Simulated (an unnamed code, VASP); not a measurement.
## Si2W: VASP beside the unnamed code

File INCAR:

```
SYSTEM = Si2W
  ALGO = Normal
  EDIFF = 1E-7
  ENCUT = 520
  GGA = PE
  ISIF = 2
  ISMEAR = 0
  LASPH = .TRUE.
  LCHARG = .FALSE.
  LREAL = .FALSE.
  LWAVE = .FALSE.
  NBANDS = 18
  NELM = 100
  PREC = Accurate
  SIGMA = 0.15
```

Contents of KPOINTS:

```
k-points
0
G
  18 18 18
  0 0 0
```

POSCAR

```
Si2W
1.0
   -1.5501914337      1.5501914337      4.2675219978
    1.5501914337     -1.5501914337      4.2675219978
    1.5501914337      1.5501914337     -4.2675219978
Si W
2 1
Direct
    0.3451609204      0.3451609204      0.0000000000
    0.6548390796      0.6548390796      0.0000000000
    0.0000000000      0.0000000000      0.0000000000
```

Input for the unnamed code:

```yaml
crystal:
  lattice:
    - [-1.5501914337, 1.5501914337, 4.2675219978]
    - [1.5501914337, -1.5501914337, 4.2675219978]
    - [1.5501914337, 1.5501914337, -4.2675219978]
  atoms:
    - { symbol: Si, position: [0.3451609204, 0.3451609204, 0.0] }
    - { symbol: Si, position: [0.6548390796, 0.6548390796, 0.0] }
    - { symbol: W, position: [0.0, 0.0, 0.0] }
basis:
  ecutwfc: 420
kpoints:
  mp_grid: { grid: [18, 18, 18] }
hamiltonian:
  xc: pbe
  pseudopotentials: { kind: paw, paw: { folder: soft_1 } }
scf:
  occupations: { method: gaussian, width: 0.15 }
output:
  forces: true
  stress: true
  eigenvalues: true
  write_density: true
  write_potential: true
  elf: true
  volumetric_format: npy
```

Alike in both runs: task single point; functional PBE; k mesh 18 × 18 × 18; occupations gaussian, width 0.15 eV; no spin polarisation.

|  | VASP | unnamed code |
| --- | --- | --- |
| version | VASP 6.6.1 | unnamed code |
| potentials or method | VASP PAW PBE potentials, release 64 (Si, W_sv) | scalar-relativistic, plane waves, PAW |
| plane-wave cutoff (eV) | 520 | 420 |
| valence electrons in the cell | 22 | 22 |

|  | VASP | unnamed code | unnamed code less VASP |
| --- | --- | --- | --- |
| gap on the k mesh at the Fermi level (eV) | none | none | - |
| pressure (GPa) | 5.4 | 5.3 | -0.08 |
| traceless stress, the component that is largest in VASP (GPa) | -23.43 | -23.34 | +0.088 |
| rms of the force components (eV/Å) | 0.539 | 0.536 | -0.0022 |

Atom by atom the forces differ by 0.002 eV/Å (rms over components). A gap of «none» marks a metal or a gap that the smearing closes.

Neither program's run includes spin-orbit coupling.

Run times:

|  | VASP | unnamed code |
| --- | --- | --- |
| wall time | not given | 24 s |
| run on | 1 core | 2 threads |
| processor | Intel Xeon 6975P-C (Granite Rapids) | Arm Neoverse N1 |
| launch command | `mpirun -np 1 vasp_std > vasp.out` | `dft run input.yaml --threads 2 --pin off --max-ram 4096MiB --backend cpu --events-out ev --progress --plain --runs-dir out` |

Each run was timed once on a host shared with other jobs, which can slow it. A run may also have computed things that aren't shown. The unnamed code was a development build.
